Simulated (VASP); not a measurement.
Input of a VASP 6.6.1 run:

POSCAR

```
Sn3O2
1.0
    3.2622248207      0.0000000000      0.0000000000
   -1.6311124103      2.8251695676      0.0000000000
    0.0000000000      0.0000000000     12.7445236788
Sn O
3 2
Direct
    0.0000000000      0.0000000000      0.0000000000
    0.3333333333      0.6666666667      0.6461605499
    0.6666666667      0.3333333333      0.3538394501
    0.3333333333      0.6666666667      0.2724804634
    0.6666666667      0.3333333333      0.7275195366
```

INCAR.step1

```
SYSTEM = Sn3O2
PREC = Accurate
ENCUT = 520
ISMEAR = 0
SIGMA = 0.1
LREAL = .False.
LASPH = .True.
NELM = 80
NBANDS = 35
GGA = PE
ALGO = Normal
EDIFF = 1E-4
LWAVE = .True.
LCHARG = .False.
```

Contents of INCAR.step2:

```
SYSTEM = Sn3O2
PREC = Accurate
ENCUT = 520
EDIFF = 1E-6
ISMEAR = 0
SIGMA = 0.1
LREAL = .False.
LASPH = .True.
NELM = 80
ALGO = Normal
ISIF = 2
LWAVE = .False.
LCHARG = .False.
METAGGA = R2SCAN
LMIXTAU = .True.
NBANDS = 35
ISTART = 1
```

Contents of KPOINTS:

```
Automatic mesh
0
Gamma
  12 12 4
  0 0 0
```

Potentials or basis: VASP PAW PBE potentials, release 64 (Sn_d, O).

Run with:

```bash
$ cat potpaw_PBE.64/Sn_d/POTCAR potpaw_PBE.64/O/POTCAR > POTCAR
$ cp INCAR.step1 INCAR
$ mpirun -np 1 vasp_std > vasp.out
$ cp INCAR.step2 INCAR
$ mpirun -np 1 vasp_std > vasp.out
```

Question: Predict the pressure.

Answer: 0.3 GPa.

Question: Predict the largest force.

Answer: 0.109 eV/Å.

Question: Estimate the band gap on the k mesh.

Answer: Zero (bands 27 and 28 overlap by 1.61 eV).

Forces on the atoms (eV/Å):
```
Sn   0.000  0.000  0.000
Sn   0.000  0.000 -0.109
Sn   0.000  0.000  0.109
O    0.000  0.000 -0.109
O    0.000  0.000  0.109
```

Caveat: the PAW data sets were made with another functional, which shifts forces and pressure a little; spin-orbit coupling is left out, which moves the levels of the heavy elements.

Time and hardware: the r2SCAN single point behind this (5 atoms in its input) took 7 min of wall time on one MPI rank of Intel Xeon 6975P-C (Granite Rapids). The host was shared, so the time is rough.
